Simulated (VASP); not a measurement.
AlAs5, 6 atoms in the cell. Symmetry: P-6m2, No. 187, hexagonal system. The conventional cell has a = 5.755 Å, b = 5.755 Å, c = 5.492 Å, α = 90.00°, β = 90.00°, γ = 120.00°. Within 3.6 Å of Al (site symmetry -6m2) lie 5 As at 2.75 to 3.32 Å. As (site symmetry -6m2) has 12 As at 3.21 to 4.31 Å and 3 Al at 3.32 Å within 4.4 Å. As (site symmetry -6m2) has 2 Al at 2.75 Å and 6 As at 2.88 Å within 3.6 Å. As (site symmetry mm2) has 8 As at 2.86 to 3.21 Å within 3.8 Å. The cell was generated, and may not be a known phase.

- Program: VASP 6.6.1
- Task: relaxation of cell and atoms
- Functional: PBE
- Potentials or basis: VASP PAW PBE potentials, release 64 (Al, As)
- Cutoff: 500 eV
- k mesh: 3 × 3 × 3
- Occupations: gaussian, width 0.2 eV
- Spin: no spin polarisation
- Dipole correction: no
- Further INCAR settings: ALGO = Normal; EDIFF = 1e-07; IBRION = 2; EDIFFG = -0.08; NSW = 36; ISIF = 3

Potentials or basis: VASP PAW PBE potentials, release 64 (Al, As).

Run with:

```sh
$ cat potpaw_PBE.64/Al/POTCAR potpaw_PBE.64/As/POTCAR > POTCAR
$ mpirun -np 1 vasp_std > vasp.out
```

Hardware: 1 thread of Intel(R) Xeon(R) Processor (Emerald Rapids) (shared host).

Q: How long does it take, and how much memory?

A: Wall time 5.5 min on 1 thread of Intel(R) Xeon(R) Processor (Emerald Rapids), with other jobs on the host, peak memory 0.26 GiB. Counts: scf iterations 122, k points 6, ion steps 12.
